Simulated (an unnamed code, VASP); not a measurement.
**One calculation of TiAl3, two programs**

```
CELL_PARAMETERS angstrom
-5.90238 -1.97198 -4.17494
1.95447 -5.89034 4.18155
-1.97193 5.89237 4.19073
ATOMIC_POSITIONS crystal
Ti 0.19504 0.40300 0.79709
Ti 0.80840 0.60021 0.20572
Ti 0.38938 0.79099 0.59525
Ti 0.60617 0.20533 0.40091
Ti 0.09944 0.44542 0.14519
Al 0.00370 0.00272 0.00454
Al 0.40351 0.30993 0.10349
Al 0.20709 0.89584 0.29985
Al 0.99893 0.49806 0.49699
Al 0.59828 0.69853 0.90155
Al 0.79476 0.10112 0.70115
Al 0.69708 0.64954 0.54859
Al 0.49651 0.24901 0.74671
Al 0.30533 0.85231 0.95394
Al 0.89539 0.04656 0.35634
Al 0.49825 0.74891 0.24966
Al 0.30573 0.35330 0.45478
Al 0.10408 0.95571 0.64769
Al 0.69374 0.14888 0.04394
Al 0.89773 0.54446 0.85062
```

Alike in both runs: functional PBE; k mesh 4 × 4 × 4; occupations gaussian, width 0.1 eV; no spin polarisation.

The unnamed code relaxed the structure, and its values are those at the end. VASP's run is a single point on that final structure, the one shown.

```csv
,VASP,unnamed code
version,VASP 6.6.1,unnamed code
potentials or method,"VASP PAW PBE potentials, release 64 (Ti_sv, Al)","scalar-relativistic, plane waves, PAW"
plane-wave cutoff (eV),550,420
valence electrons in the cell,105,105
```

|  | VASP | unnamed code | unnamed code less VASP |
| --- | --- | --- | --- |
| gap on the k mesh at the Fermi level (eV) | none | none | - |
| pressure (GPa) | 0.0 | 0.0 | +0.03 |
| rms of the force components (eV/Å) | 0.007 | 0.007 | -0.0002 |

A gap of «none» marks a metal or a gap that the smearing closes.

Run times:

|  | unnamed code | VASP |
| --- | --- | --- |
| wall time | 89 s | not given |
| run on | 4 threads | 8 cores (one MPI rank each) |
| processor | Arm Neoverse V2 | AMD EPYC 7R43 (Zen 3) |
| launch command | `dft run input.yaml --threads 4 --pin off --max-ram 9216MiB --backend cpu --events-out ev --progress --plain --runs-dir out` | `mpirun -np 8 vasp_std > vasp.out` |

Each time is that of a single run on a shared host, so it is rough. The unnamed code's time covers its whole relaxation, of 4 steps. The unnamed code was a development build. These times show the scale of the cost.
